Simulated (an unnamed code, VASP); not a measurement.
## WC in VASP and in the unnamed code

File INCAR:

```
  PREC = Accurate
  ENCUT = 520
  EDIFF = 1E-6
  ISMEAR = 0
  SIGMA = 0.15
  LREAL = False
  LASPH = True
  NELM = 80
  ALGO = Normal
  ISIF = 2
  LWAVE = False
  LCHARG = False
  GGA = PS
  NBANDS = 16
```

File KPOINTS:

```
regular mesh
0
Gamma
  18 18 16
```

File POSCAR:

```
WC
1.0
    2.9005014360      0.0000000000      0.0000000000
   -1.4502507180      2.5119079273      0.0000000000
    0.0000000000      0.0000000000      2.8290000000
W C
1 1
Direct
    0.0895733468      0.1791466937     -0.0795334040
    0.6666666667      0.3333333333      0.5000000000
```

Input for the unnamed code:

```yaml
crystal:
  lattice:
    - [2.900501436, 0.0, 0.0]
    - [-1.450250718, 2.5119079273, 0.0]
    - [0.0, 0.0, 2.829]
  atoms:
    - { symbol: W, position: [0.0895733468, 0.1791466937, -0.079533404] }
    - { symbol: C, position: [0.6666666667, 0.3333333333, 0.5] }
basis:
  ecutwfc: 420
kpoints:
  mp_grid: { grid: [18, 18, 16] }
hamiltonian:
  xc: pbesol
scf:
  occupations: { method: gaussian, width: 0.15 }
output:
  forces: true
  stress: true
  eigenvalues: true
```

Alike in both runs: task single point; functional PBEsol; k mesh 18 × 18 × 16; occupations gaussian, width 0.15 eV; no spin polarisation.

|  | VASP | unnamed code |
| --- | --- | --- |
| version | VASP 6.6.1 | unnamed code |
| potentials or method | VASP PAW PBE potentials, release 64 (W_sv, C) | scalar-relativistic, plane waves, PAW |
| plane-wave cutoff (eV) | 520 | 420 |
| valence electrons in the cell | 18 | 18 |

```tsv
	VASP	unnamed code	unnamed code less VASP
gap on the k mesh at the Fermi level (eV)	none	none	-
rms of the force components (eV/Å)	3.632	3.599	-0.0332
```

VASP's potentials were made for PBE, not for PBEsol. Atom by atom the forces differ by 0.038 eV/Å (rms over components). A gap of «none» marks a metal or a gap that the smearing closes.

Spin-orbit coupling is off throughout.

Run times:

- unnamed code: 33 s of wall time on 1 thread of an Arm Neoverse V1, started by `dft run input.yaml --threads 1 --pin off --max-ram 2560MiB --backend cpu --events-out ev --progress --plain --runs-dir out`.

Each run was timed once on a host shared with other jobs, which can slow it. A run may also have computed things that aren't shown. The unnamed code was a development build. These times show the scale of the cost.
